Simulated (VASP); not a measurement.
Write the native input for VASP 6.6.1 that does the following.

```yaml
Task: single point
Functional: PBE
Potentials_or_basis: VASP PAW PBE potentials, release 64 (Li_sv, Ta_pv, O)
Cutoff: 750 eV
k_mesh: 6 × 6 × 6
Occupations: gaussian, width 0.01 eV
Spin: no spin polarisation
Dipole_correction: no
Further_INCAR_settings: ALGO = Normal; EDIFF = 1e-06; NBANDS = 43
```

The structure of LiTaO3 lies in POSCAR:

```
LiTaO3
1.0
    2.5982984865      1.5001286899      4.6323044162
   -2.5982984865      1.5001286899      4.6323044162
    0.0000000000     -3.0002563715      4.6323044162
Li Ta O
2 2 6
Direct
    0.2808000000      0.2808000000      0.2808000000
    0.7808000000      0.7808000000      0.7808000000
    0.0009000000      0.0009000000      0.0009000000
    0.5009000000      0.5009000000      0.5009000000
    0.1192700000      0.3637000000      0.7264300000
    0.7264300000      0.1192700000      0.3637000000
    0.3637000000      0.7264300000      0.1192700000
    0.2264300000      0.8637000000      0.6192700000
    0.8637000000      0.6192700000      0.2264300000
    0.6192700000      0.2264300000      0.8637000000
```

These files were run (other wordings do the same):

INCAR

```
SYSTEM = LiTaO3
  ALGO = Normal
  EDIFF = 1E-6
  ENCUT = 750
  GGA = PE
  GGA_COMPAT = .FALSE.
  ISIF = 2
  ISMEAR = 0
  LASPH = .TRUE.
  LCHARG = .FALSE.
  LREAL = .FALSE.
  LWAVE = .FALSE.
  NBANDS = 43
  NELM = 120
  PREC = Accurate
  SIGMA = 0.01
```

KPOINTS

```
k-points
0
G
  6 6 6
  0 0 0
```

Potentials or basis: VASP PAW PBE potentials, release 64 (Li_sv, Ta_pv, O).

Command:

```bash
$ cat potpaw_PBE.64/Li_sv/POTCAR potpaw_PBE.64/Ta_pv/POTCAR potpaw_PBE.64/O/POTCAR > POTCAR
$ mpirun -np 1 vasp_std > vasp.out
```

Results of the run:

```yaml
Pressure: 0.1 GPa
Largest_force: 0.101 eV/Å
Band_gap_on_the_k_mesh: 3.77 eV (least direct gap 3.78 eV)
```

Caveat: spin-orbit coupling is left out, which moves the levels of the heavy elements.

Run time: 6.3 min on 1 thread of Oxide Virtual Turin-like Processor, with other jobs on the host, peak memory 0.44 GiB.
